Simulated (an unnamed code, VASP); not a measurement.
NaRh in VASP and in the unnamed code

```
CELL_PARAMETERS angstrom
10.92707 0.00000 0.00000
0.00000 2.74952 0.00000
0.00000 0.00000 5.27110
ATOMIC_POSITIONS crystal
Na 0.14008 0.25000 0.07157
Na 0.85992 0.75000 0.92843
Na 0.35992 0.75000 0.57157
Na 0.64008 0.25000 0.42843
Rh 0.91047 0.25000 0.43425
Rh 0.08953 0.75000 0.56575
Rh 0.58953 0.75000 0.93425
Rh 0.41047 0.25000 0.06575
```

Alike in both runs: functional PBE; k mesh 2 × 6 × 4; occupations gaussian, width 0.1 eV; no spin polarisation.

The unnamed code relaxed the structure, and its values are those at the end. VASP's run is a single point on that final structure, the one shown.

|  | VASP | unnamed code |
| --- | --- | --- |
| version | VASP 6.6.1 | unnamed code |
| potentials or method | VASP PAW PBE potentials, release 64 (Na_pv, Rh_pv) | scalar-relativistic, plane waves, PAW |
| plane-wave cutoff (eV) | 520 | 420 |
| valence electrons in the cell | 88 | 104 |

|  | VASP | unnamed code | unnamed code less VASP |
| --- | --- | --- | --- |
| gap on the k mesh at the Fermi level (eV) | none | none | - |
| pressure (GPa) | -0.1 | -0.2 | -0.03 |
| rms of the force components (eV/Å) | 0.018 | 0.015 | -0.0026 |

A gap of «none» marks a metal or a gap that the smearing closes. VASP's potentials hold 88 valence electrons a cell and the unnamed code's 104, so a difference there can come from the potentials and not from the codes.

The k mesh is coarse, so the values compare programs but aren't converged.

How long it took:

- unnamed code: 206 s of wall time on 1 thread of an Intel Xeon Platinum 8488C (Sapphire Rapids), started by `dft run input.yaml --threads 1 --pin off --max-ram 2560MiB --backend cpu --events-out ev --progress --plain --runs-dir out`.

Each run was timed once on a host shared with other jobs, which can slow it. The unnamed code's time covers its whole relaxation, of 18 steps. The unnamed code was a development build.
